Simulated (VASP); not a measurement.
# WS2 (P6_3/mmc) in VASP: a series of runs, part 2 of 2

VASP 6.6.1.

## 3. Single point, PBE

Contents of INCAR:

```
ALGO     = Normal         # electronic algorithm
EDIFF    = 1E-6           # SCF threshold, eV
ENCUT    = 520            # plane-wave cutoff, eV
GGA      = PE             # functional
ISIF     = 2              # what is computed and relaxed
ISMEAR   = 0              # smearing method
LASPH    = True           # aspherical terms in the spheres
LCHARG   = False          # write CHGCAR
LREAL    = False          # projectors in reciprocal space
LWAVE    = False          # write WAVECAR
NBANDS   = 35             # bands
NELM     = 100            # most SCF steps
PREC     = Accurate       # precision mode
SIGMA    = 0.02           # smearing width, eV
```

Contents of KPOINTS:

```
k-points
0
Gamma
  12 12 2
```

Contents of POSCAR:

```
WS2
1.0
    3.1877751688      0.0000000000      0.0000000000
   -1.5938875844      2.7606942778      0.0000000000
    0.0000000000      0.0000000000     14.8712780525
W S
2 4
Direct
    0.3333333333      0.6666666667      0.2500000000
    0.6666666667      0.3333333333      0.7500000000
    0.3333333333      0.6666666667      0.6443541037
    0.6666666667      0.3333333333      0.1443541037
    0.3333333333      0.6666666667      0.8556458963
    0.6666666667      0.3333333333      0.3556458963
```

Potentials or basis: VASP PAW PBE potentials, release 64 (W_sv, S).

On the command line:

```bash
> cat potpaw_PBE.64/W_sv/POTCAR potpaw_PBE.64/S/POTCAR > POTCAR
> mpirun -np 1 vasp_std > vasp.out
```

OUTCAR:

```text
EDIFF = 1E-6
   ENCUT = 520
   GGA = PE
   ISIF = 2
   ISMEAR = 0
   LASPH = True
   LREAL = False
   NELM = 100
   PREC = Accurate

 ion  position               nearest neighbor table
   1  0.333  0.667  0.250-   4 2.42   6 2.42   4 2.42   6 2.42   4 2.42   6 2.42
   2  0.667  0.333  0.750-   3 2.42   5 2.42   3 2.42   5 2.42   3 2.42   5 2.42
   3  0.333  0.667  0.644-   2 2.42   2 2.42   2 2.42
   4  0.667  0.333  0.144-   1 2.42   1 2.42   1 2.42
   5  0.333  0.667  0.856-   2 2.42   2 2.42   2 2.42
   6  0.667  0.333  0.356-   1 2.42   1 2.42   1 2.42

  LATTYP: Found a hexagonal cell.
 ALAT       =     3.1877751688
 C/A-ratio  =     4.6650962709

  Lattice vectors:

 A1 = (   3.1877751688,   0.0000000000,   0.0000000000)
 A2 = (  -1.5938875844,   2.7606942778,   0.0000000000)
 A3 = (   0.0000000000,   0.0000000000,  14.8712780525)

Analysis of symmetry for initial positions (statically):
=====================================================================
[... 178 lines left out ...]
  ---------------------------------------------------
  free energy    TOTEN  =       -47.36393712 eV

  energy without entropy =      -47.36393712  energy(sigma->0) =      -47.36393712

 E-fermi :   5.0087     XC(G=0):  -9.4940

 val. band max:        4.6793799770   @ k =   0.0000   0.0000   0.0000
 cond. band min:       6.3211690222   @ k =   0.3333   0.3333   0.0000
 fundamental gap:      1.6417890452
 Fermi energy:         5.0086714578

 k-point     1 :       0.0000    0.0000    0.0000
  band No.  band energies     occupation
      1     -69.5334      2.00000
      2     -69.5334      2.00000
      3     -33.7614      2.00000
      4     -33.7614      2.00000
      5     -33.6175      2.00000
      6     -33.6175      2.00000
[... 901 lines left out ...]
     34       8.9467      0.00000
     35      11.1540      0.00000

 [... further k-points ...]
[... 5 lines left out ...]
  --------------------------------------------------------------------------------------
  -------------------------------------------------------------------------------------
  Total       -0.0298887     -0.0298887     -0.0336061      0.0000000     -0.0000000     -0.0000000
  in kB       -0.3659011     -0.3659011     -0.4114093      0.0000000     -0.0000000     -0.0000000
  external PRESSURE =      -0.3810705 kB  Pullay stress =       0.0000000 kB

 VOLUME and BASIS-vectors are now :
 -----------------------------------------------------------------------------
  energy-cutoff  :      520.00
  volume of cell :      130.87
      direct lattice vectors                 reciprocal lattice vectors
     3.187775169  0.000000000  0.000000000     0.313698409  0.181113861  0.000000000
    -1.593887584  2.760694278  0.000000000     0.000000000  0.362227722  0.000000000
     0.000000000  0.000000000 14.871278052     0.000000000  0.000000000  0.067243716

 POSITION                                       TOTAL-FORCE (eV/Angst)
 -----------------------------------------------------------------------------------
     -0.00000      1.84046      3.71782         0.000000      0.000000      0.000000
      1.59389      0.92023     11.15346        -0.000000      0.000000      0.000000
     -0.00000      1.84046      9.58237         0.000000      0.000000     -0.002596
      1.59389      0.92023      2.14673        -0.000000      0.000000     -0.002596
     -0.00000      1.84046     12.72455         0.000000     -0.000000      0.002596
      1.59389      0.92023      5.28891        -0.000000      0.000000      0.002596
 -----------------------------------------------------------------------------------
    total drift:                               -0.000000      0.000000     -0.000000

  FREE ENERGIE OF THE ION-ELECTRON SYSTEM (eV)
  ---------------------------------------------------
  free  energy   TOTEN  =       -47.3639371156 eV

  energy  without entropy=      -47.3639371156  energy(sigma->0) =      -47.36393712
```

OSZICAR:

```text
N       E                     dE             d eps       ncg     rms          rms(c)
DAV:   1     0.510351845497E+03    0.51035E+03   -0.28331E+04  2964   0.143E+03
DAV:   2    -0.170363895903E+02   -0.52739E+03   -0.50897E+03  3162   0.390E+02
DAV:   3    -0.492693527584E+02   -0.32233E+02   -0.31654E+02  3308   0.929E+01
DAV:   4    -0.501655652084E+02   -0.89621E+00   -0.89088E+00  3316   0.161E+01
DAV:   5    -0.501893265985E+02   -0.23761E-01   -0.23729E-01  3285   0.274E+00    0.367E+01
DAV:   6    -0.477396940519E+02    0.24496E+01   -0.89372E+00  3045   0.197E+01    0.157E+01
DAV:   7    -0.474991460813E+02    0.24055E+00   -0.25079E+00  3035   0.836E+00    0.655E+00
DAV:   8    -0.473642409518E+02    0.13491E+00   -0.37072E-01  3076   0.418E+00    0.182E+00
DAV:   9    -0.473659431782E+02   -0.17022E-02   -0.46037E-02  3197   0.110E+00    0.100E+00
DAV:  10    -0.473642403674E+02    0.17028E-02   -0.19516E-02  3139   0.893E-01    0.289E-01
DAV:  11    -0.473638643425E+02    0.37602E-03   -0.28884E-03  2837   0.314E-01    0.152E-01
DAV:  12    -0.473638791162E+02   -0.14774E-04   -0.17713E-04  3383   0.654E-02    0.422E-02
DAV:  13    -0.473639307854E+02   -0.51669E-04   -0.56293E-05  2791   0.407E-02    0.453E-02
DAV:  14    -0.473639358081E+02   -0.50227E-05   -0.20847E-05  2713   0.248E-02    0.167E-02
DAV:  15    -0.473639368979E+02   -0.10898E-05   -0.41289E-06  2588   0.128E-02    0.386E-03
DAV:  16    -0.473639371156E+02   -0.21770E-06   -0.41377E-07  1676   0.346E-03
   1 F= -.47363937E+02 E0= -.47363937E+02  d E =-.730398-122
```

stdout:

```text
POSCAR found type information on POSCAR W S
 POSCAR found :  2 types and       6 ions
 scaLAPACK will be used
 LDA part: xc-table for (Slater+PW92), standard interpolation
 POSCAR, INCAR and KPOINTS ok, starting setup
 FFT: planning ... GRIDC
 FFT: planning ... GRID_SOFT
 FFT: planning ... GRID
 WAVECAR not read
 entering main loop
```

Run time: 65 s. Hardware: 1 thread of Intel Xeon 6975P-C (Granite Rapids), shared host; peak memory 0.31 GiB.

What came out:

```yaml
Free_energy: -47.3639 eV
Pressure: 0.0 GPa
Band_gap_on_the_k_mesh: 1.64 eV, indirect (least direct gap 1.80 eV)
```

Forces on the atoms (eV/Å):
```
W    0.000  0.000  0.000
W    0.000  0.000  0.000
S    0.000  0.000 -0.003
S    0.000  0.000 -0.003
S    0.000  0.000  0.003
S    0.000  0.000  0.003
```

Levels at points of the mesh, in eV from the valence-band top:
| k point | band 24 | band 25 | band 26 | band 27 | band 28 | band 29 |
| --- | --- | --- | --- | --- | --- | --- |
| (0.00, 0.00, 0.00) | -1.78 | -0.41 | 0.00 | 2.70 | 2.70 | 2.70 |
| (0.50, 0.00, 0.00) | -1.44 | -1.10 | -1.09 | 2.66 | 2.67 | 3.08 |
| (0.00, 0.00, 0.50) | -1.79 | -0.18 | -0.18 | 2.70 | 2.70 | 2.70 |
| (0.50, 0.00, 0.50) | -1.45 | -1.10 | -1.10 | 2.66 | 2.66 | 3.11 |

Caveat: spin-orbit coupling is left out, which moves the levels of the heavy elements; this functional lacks dispersion, which binds the layers, so the pressure and a relaxed spacing across them are unreliable.

## 4. Relaxation of cell and atoms, PBE

This run uses another cell than the first one, of 18.99 Å³/atom, 0.871 times its volume.

Contents of INCAR:

```
SYSTEM = WS2
PREC = Accurate
ENCUT = 600
EDIFF = 1E-6
ISMEAR = 0
SIGMA = 0.02
LREAL = .FALSE.
LASPH = .TRUE.
NELM = 100
ALGO = Normal
ISIF = 3
LWAVE = .FALSE.
LCHARG = .FALSE.
GGA = PE
IBRION = 2
NSW = 100
EDIFFG = -0.005
```

Contents of KPOINTS:

```
regular mesh
0
G
  12 12 2
  0 0 0
```

Contents of POSCAR:

```
WS2
1.0
    3.1842228922      0.0000000000      0.0000000000
   -1.5921114461      2.7576179160      0.0000000000
    0.0000000000      0.0000000000     12.9782823600
W S
2 4
Direct
    0.3333333300      0.6666666700      0.2500000000
    0.6666666700      0.3333333300      0.7500000000
    0.3333333300      0.6666666700      0.6298049400
    0.6666666700      0.3333333300      0.1298049400
    0.3333333300      0.6666666700      0.8701950600
    0.6666666700      0.3333333300      0.3701950600
```

Potentials or basis: VASP PAW PBE potentials, release 64 (W_sv, S).

On the command line:

```bash
> cat potpaw_PBE.64/W_sv/POTCAR potpaw_PBE.64/S/POTCAR > POTCAR
> mpirun -np 1 vasp_std > vasp.out
```

OUTCAR:

```text
SYSTEM = WS2
   PREC = Accurate
   ENCUT = 600
   EDIFF = 1E-6
   ISMEAR = 0
   LREAL = .FALSE.
   LASPH = .TRUE.
   NELM = 100
   ISIF = 3
   GGA = PE
   IBRION = 2
   NSW = 100
   EDIFFG = -0.005

 ion  position               nearest neighbor table
   1  0.333  0.667  0.250-   4 2.41   6 2.41   4 2.41   6 2.41   4 2.41   6 2.41
   2  0.667  0.333  0.750-   3 2.41   5 2.41   3 2.41   5 2.41   3 2.41   5 2.41
   3  0.333  0.667  0.630-   2 2.41   2 2.41   2 2.41
   4  0.667  0.333  0.130-   1 2.41   1 2.41   1 2.41
   5  0.333  0.667  0.870-   2 2.41   2 2.41   2 2.41
   6  0.667  0.333  0.370-   1 2.41   1 2.41   1 2.41

  LATTYP: Found a hexagonal cell.
 ALAT       =     3.1842228922
 C/A-ratio  =     4.0758083838

  Lattice vectors:

 A1 = (   3.1842228922,   0.0000000000,   0.0000000000)
 A2 = (  -1.5921114461,   2.7576179160,   0.0000000000)
[... 1127 lines left out ...]
     31       8.9159      0.00000

 [... further k-points ...]

[... ionic steps 4 to 16 ...]

--------------------------------------- Ionic step       17  -------------------------------------------

 number of electron      51.9999996 magnetization

------------------------ aborting loop because EDIFF is reached ----------------------------------------
[... 75 lines left out ...]
--------------------------------------- Ionic step       19  -------------------------------------------

 number of electron      51.9999994 magnetization

 Free energy of the ion-electron system (eV)
  ---------------------------------------------------
  ext. energy  EPLUGINS =         0.00000000
  ---------------------------------------------------
  free energy    TOTEN  =       -47.36150339 eV

  energy without entropy =      -47.36150339  energy(sigma->0) =      -47.36150339

 E-fermi :   5.2474     XC(G=0):  -9.7540

 val. band max:        5.1150006231   @ k =   0.0000   0.0000   0.0000
 cond. band min:       6.6980235488   @ k =   0.3333   0.3333   0.5000
 fundamental gap:      1.5830229257
 Fermi energy:         5.2473977650

 k-point     1 :       0.0000    0.0000    0.0000
  band No.  band energies     occupation
      1     -69.1582      2.00000
      2     -69.1582      2.00000
      3     -33.3864      2.00000
      4     -33.3864      2.00000
      5     -33.2422      2.00000
      6     -33.2422      2.00000
[... 840 lines left out ...]
  FREE ENERGIE OF THE ION-ELECTRON SYSTEM (eV)
  ---------------------------------------------------
  free  energy   TOTEN  =       -47.3615033926 eV

  energy  without entropy=      -47.3615033926  energy(sigma->0) =      -47.36150339

 reached required accuracy - stopping structural energy minimisation
```

CONTCAR:

```text
WS2
   1.00000000000000
     3.1874270722384419   -0.0000000000000002    0.0000000000000000
    -1.5937135361192210    2.7603928173116872    0.0000000000000000
     0.0000000000000000   -0.0000000000000000   14.3470993228352910
  W               S
     2     4
Direct
     0.3333333300000021    0.6666666699999979    0.2500000000000000
     0.6666666699999979    0.3333333300000021    0.7500000000000000
     0.3333333300000021    0.6666666699999979    0.6404791055026019
     0.6666666699999979    0.3333333300000021    0.1404791055026018
     0.3333333300000021    0.6666666699999979    0.8595208944973981
     0.6666666699999979    0.3333333300000021    0.3595208944973980

  0.00000000E+00  0.00000000E+00  0.00000000E+00
  0.00000000E+00  0.00000000E+00  0.00000000E+00
  0.00000000E+00  0.00000000E+00  0.00000000E+00
  0.00000000E+00  0.00000000E+00  0.00000000E+00
  0.00000000E+00  0.00000000E+00  0.00000000E+00
  0.00000000E+00  0.00000000E+00  0.00000000E+00
```

Run time: 15 min. Hardware: 1 thread of Intel Xeon 6975P-C (Granite Rapids), shared host; peak memory 0.38 GiB.

Results:

```
Free energy                            : -47.3615 eV
Relaxed volume                         : 21.04 Å³/atom
Relaxed cell                           : a = 3.187 Å, b = 3.187 Å, c = 14.347 Å, α = 90.00°, β = 90.00°, γ = 120.00°
Space group after relaxing (to 0.05 Å) : P6_3/mmc (No. 194)
Energy gained by relaxing              : 5.8 meV/atom
Ionic steps                            : 19
Pressure after relaxing                : 0.0 GPa
Band gap on the k mesh                 : 1.58 eV, indirect (least direct gap 1.79 eV)
```

Forces on the atoms (eV/Å):
```
W    0.000  0.000  0.000
W    0.000  0.000  0.000
S    0.000  0.000  0.002
S    0.000  0.000  0.002
S    0.000  0.000 -0.002
S    0.000  0.000 -0.002
```

The path:
```csv
step,energy change (eV),largest force (eV/Å),pressure (GPa),volume (Å³)
1,0.0000,0.2037,1.76,113.96
2,0.0291,0.6071,-3.57,117.44
3,-0.0083,0.0671,-0.04,115.06
4,-0.0083,0.0616,-0.02,115.04
5,-0.0099,0.0738,0.10,115.11
6,-0.0113,0.0945,0.27,115.23
7,-0.0099,0.1332,0.65,115.46
8,-0.0115,0.1031,0.37,115.29
9,-0.0123,0.1043,0.35,115.43
10,-0.0144,0.1055,0.27,115.87
11,-0.0182,0.1073,0.13,116.75
12,-0.0242,0.1065,-0.11,118.51
13,-0.0312,0.0885,-0.45,122.05
14,-0.0311,0.0215,-0.62,129.20
15,-0.0334,0.0118,-0.46,125.60
16,-0.0344,0.0774,0.43,126.05
17,-0.0346,0.0500,0.15,125.91
18,-0.0349,0.0256,-0.03,126.38
19,-0.0350,0.0024,0.02,126.23
```

Final structure:
```
W S
1.0
     3.18743    0.00000    0.00000
    -1.59371    2.76039    0.00000
     0.00000    0.00000   14.34710
W S
2 4
Direct
  0.33333 0.66667 0.25000
  0.66667 0.33333 0.75000
  0.33333 0.66667 0.64048
  0.66667 0.33333 0.14048
  0.33333 0.66667 0.85952
  0.66667 0.33333 0.35952
```

Caveat: spin-orbit coupling is left out, which moves the levels of the heavy elements; this functional lacks dispersion, which binds the layers, so the pressure and a relaxed spacing across them are unreliable. A k mesh can miss the band edges.

## 5. Single point, PBE

Contents of INCAR:

```
SYSTEM = WS2
  PREC = Accurate
  ENCUT = 520
  EDIFF = 1E-6
  ISMEAR = 0
  SIGMA = 0.01
  LREAL = .FALSE.
  LASPH = .TRUE.
  NELM = 80
  ALGO = Normal
  ISIF = 2
  LWAVE = .FALSE.
  LCHARG = .FALSE.
  GGA = PE
  NBANDS = 35
```

KPOINTS is that of step 4.

Contents of POSCAR:

```
WS2
1.0
    3.1877751722      0.0000000000      0.0000000000
   -1.5938875861      2.7606942807      0.0000000000
    0.0000000000      0.0000000000     14.8712805030
W S
2 4
Direct
    0.3333333333      0.6666666667      0.2500000000
    0.6666666667      0.3333333333      0.7500000000
    0.3333333333      0.6666666667      0.6443541218
    0.6666666667      0.3333333333      0.1443541218
    0.3333333333      0.6666666667      0.8556458782
    0.6666666667      0.3333333333      0.3556458782
```

On the command line:

```bash
> cat potpaw_PBE.64/W_sv/POTCAR potpaw_PBE.64/S/POTCAR > POTCAR
> mpirun -np 1 vasp_std > vasp.out
```

Run time: 1.9 min. Hardware: 1 thread of Intel Xeon Platinum 8559C (Emerald Rapids), shared host; peak memory 0.31 GiB.

The run converged. Its results:

```yaml
Free_energy: -47.3639 eV
Pressure: 0.0 GPa
Band_gap_on_the_k_mesh: 1.64 eV, indirect (least direct gap 1.80 eV)
```

Forces on the atoms (eV/Å):
```
W    0.000  0.000  0.000
W    0.000  0.000  0.000
S    0.000  0.000 -0.003
S    0.000  0.000 -0.003
S    0.000  0.000  0.003
S    0.000  0.000  0.003
```

Levels at points of the mesh, in eV from the valence-band top:
| k point | band 23 | band 24 | band 25 | band 26 | band 27 | band 28 | band 29 | band 30 |
| --- | --- | --- | --- | --- | --- | --- | --- | --- |
| (0.00, 0.00, 0.00) | -1.78 | -1.78 | -0.41 | 0.00 | 2.70 | 2.70 | 2.70 | 2.70 |
| (0.50, 0.00, 0.00) | -1.45 | -1.44 | -1.10 | -1.09 | 2.66 | 2.67 | 3.08 | 3.14 |
| (0.00, 0.00, 0.50) | -1.79 | -1.79 | -0.18 | -0.18 | 2.70 | 2.70 | 2.70 | 2.70 |
| (0.50, 0.00, 0.50) | -1.45 | -1.45 | -1.10 | -1.10 | 2.66 | 2.66 | 3.11 | 3.11 |

Caveat: spin-orbit coupling is left out, which moves the levels of the heavy elements; this functional lacks dispersion, which binds the layers, so the pressure and a relaxed spacing across them are unreliable.

## 6. The runs side by side

```csv
task,cell,cutoff (eV),smearing,gap on the mesh (eV),pressure (GPa)
relaxation of cell and atoms,"relaxed from a = 3.188, b = 3.188, c = 14.871 Å, angles 90.0, 90.0, 120.0°, 6 atoms",600,gaussian 0.02 eV,1.64,0.0
single point,"a = 3.188, b = 3.188, c = 14.871 Å, angles 90.0, 90.0, 120.0°, 6 atoms",520,gaussian 0.02 eV,1.64,0.0
relaxation of cell and atoms,"relaxed from a = 3.184, b = 3.184, c = 12.978 Å, angles 90.0, 90.0, 120.0°, 6 atoms",600,gaussian 0.02 eV,1.58,0.0
single point,"a = 3.188, b = 3.188, c = 14.871 Å, angles 90.0, 90.0, 120.0°, 6 atoms",520,gaussian 0.01 eV,1.64,0.0
```

Alike in all rows: level PBE; potentials or basis VASP PAW PBE potentials, release 64 (W_sv, S); no spin polarisation; k mesh 12 × 12 × 2.

Caveats: spin-orbit coupling is left out, which moves the levels of the heavy elements; this functional lacks dispersion, which binds the layers, so the pressure and a relaxed spacing across them are unreliable; the relaxation stopped at its first step, so nothing moved (some runs).

Total energies depend on the potentials used, so only differences within one code and one set of settings carry meaning.
